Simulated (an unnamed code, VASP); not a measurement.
# Two plane-wave programs on YbSe

Contents of POSCAR:

```
YbSe
1.0
    0.0000000000      2.1454527063      2.1454527063
    2.1454527063      0.0000000000      2.1454527063
    2.1454527063      2.1454527063      0.0000000000
Yb Se
1 1
Direct
    0.0000000000      0.0000000000      0.0000000000
    0.5000000000      0.5000000000      0.5000000000
```

INCAR.step1

```
SYSTEM = YbSe
  PREC = Accurate
  ENCUT = 520
  ISMEAR = -1
  SIGMA = 0.05
  LREAL = .FALSE.
  LASPH = .TRUE.
  NELM = 80
  NBANDS = 22
  GGA = PE
  ALGO = Normal
  EDIFF = 1E-4
  LWAVE = .TRUE.
  LCHARG = .FALSE.
```

The input INCAR.step2:

```
SYSTEM = YbSe
  PREC = Accurate
  ENCUT = 520
  EDIFF = 1E-6
  ISMEAR = -1
  SIGMA = 0.05
  LREAL = .FALSE.
  LASPH = .TRUE.
  NELM = 80
  ALGO = Normal
  ISIF = 2
  LWAVE = .FALSE.
  LCHARG = .FALSE.
  METAGGA = R2SCAN
  LMIXTAU = .TRUE.
  NBANDS = 22
  ISTART = 1
```

KPOINTS

```
regular mesh
0
G
  13 13 13
  0 0 0
```

Input for the unnamed code:

```yaml
crystal:
  lattice:
    - [0.0, 2.1454527063, 2.1454527063]
    - [2.1454527063, 0.0, 2.1454527063]
    - [2.1454527063, 2.1454527063, 0.0]
  atoms:
    - { symbol: Yb, position: [0.0, 0.0, 0.0] }
    - { symbol: Se, position: [0.5, 0.5, 0.5] }
kpoints:
  mp_grid: { grid: [13, 13, 13] }
  band_path:
    path:
      - [0.0, 0.0, 0.0]
      - [0.5, 0.0, 0.5]
      - [0.625, 0.25, 0.625]
      - [0.375, 0.375, 0.75]
      - [0.0, 0.0, 0.0]
      - [0.5, 0.5, 0.5]
      - [0.5, 0.25, 0.75]
      - [0.5, 0.0, 0.5]
    npoints: 8
scf:
  occupations: { method: fermi_dirac, width: 0.05 }
hamiltonian:
  xc: r2scan
  pseudopotentials: { kind: paw }
output:
  forces: true
  stress: true
  eigenvalues: true
  populations: true
  dos: { projected: true, de: 0.2, e_range: [-14, 8] }
```

Alike in both runs: task single point; functional r2SCAN; k mesh 13 × 13 × 13; occupations fermi-dirac, width 0.05 eV; no spin polarisation.

```csv
,VASP,unnamed code
version,VASP 6.6.1,unnamed code
potentials or method,"VASP PAW PBE potentials, release 64 (Yb, Se)","PAW with the unnamed code's default frozen-core files, scalar-relativistic"
plane-wave cutoff (eV),520,500
valence electrons in the cell,30,40
```

```csv
,VASP,unnamed code,unnamed code less VASP
pressure (GPa),359.8,354.8,-5.05
```

VASP's potentials were made for PBE, not for r2SCAN. Both programs put the cell under a high pressure, so it lies far from rest at this level. VASP's potentials hold 30 valence electrons a cell and the unnamed code's 40, so a difference there can come from the potentials and not from the codes.

Spin-orbit coupling is off throughout.

Time and hardware:

- unnamed code: 7.6 s of wall time on 1 thread of an Intel Xeon Platinum 8488C (Sapphire Rapids), started by `dft run input.yaml --threads 1 --pin off --max-ram 3072MiB --backend cpu --events-out ev --progress --plain --runs-dir out`.

Each run was timed once on a host shared with other jobs, which can slow it. A run may also have computed things that aren't shown. The unnamed code was a development build. These times show the scale of the cost.
